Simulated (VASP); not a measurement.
Wanted: the native input for a VASP 6.6.1 run.

| Property | Result |
| --- | --- |
| Task | single point |
| Functional | PBE |
| Potentials or basis | VASP PAW PBE potentials, release 64 (Li_sv, Ca_sv, P) |
| Cutoff | 520 eV |
| k mesh | 12 × 12 × 6 |
| Occupations | gaussian, width 0.1 eV |
| Spin | no spin polarisation |
| Dipole correction | no |
| Further INCAR settings | ALGO = Normal; EDIFF = 1e-07; NBANDS = 35 |

The structure of Li3CaP lies in POSCAR:

```
Li3CaP
1.0
    5.5700703697      0.0000000025      0.0000000000
   -2.7850351871      4.8238224398      0.0000000000
    0.0000000000      0.0000000000      7.7304826178
Li Ca P
6 2 2
Direct
    0.0000000000      0.5000000000      0.5000000000
    0.5000000000      0.5000000000      0.5000000000
    0.5000000000      0.0000000000      0.5000000000
    0.0000000000      0.5000000000      0.0000000000
    0.5000000000      0.5000000000      0.0000000000
    0.5000000000      0.0000000000      0.0000000000
    0.0000000000      0.0000000000      0.2500000000
    0.0000000000      0.0000000000      0.7500000000
    0.3333333333      0.6666666667      0.7500000000
    0.6666666667      0.3333333333      0.2500000000
```

The cell was generated, and may not be a known phase.

The input as run:

INCAR

```
SYSTEM = Li3CaP
PREC = Accurate
ENCUT = 520
EDIFF = 1E-7
ISMEAR = 0
SIGMA = 0.1
LREAL = .FALSE.
LASPH = .TRUE.
NELM = 100
ALGO = Normal
ISIF = 2
LWAVE = .FALSE.
LCHARG = .TRUE.
GGA = PE
LELF = .TRUE.
LVHAR = .TRUE.
NBANDS = 35
```

KPOINTS

```
Automatic mesh
0
G
  12 12 6
  0 0 0
```

Potentials or basis: VASP PAW PBE potentials, release 64 (Li_sv, Ca_sv, P).

The run is started by

```console
$ cat potpaw_PBE.64/Li_sv/POTCAR potpaw_PBE.64/Ca_sv/POTCAR potpaw_PBE.64/P/POTCAR > POTCAR
$ mpirun -np 1 vasp_std > vasp.out
```

It gave:

```
Band gap on the k mesh : zero (bands 24 and 25 overlap by 0.15 eV)
```

It took 6 min on 1 thread of Intel(R) Xeon(R) 6975P-C (Granite Rapids) (shared host), peak memory 0.62 GiB.
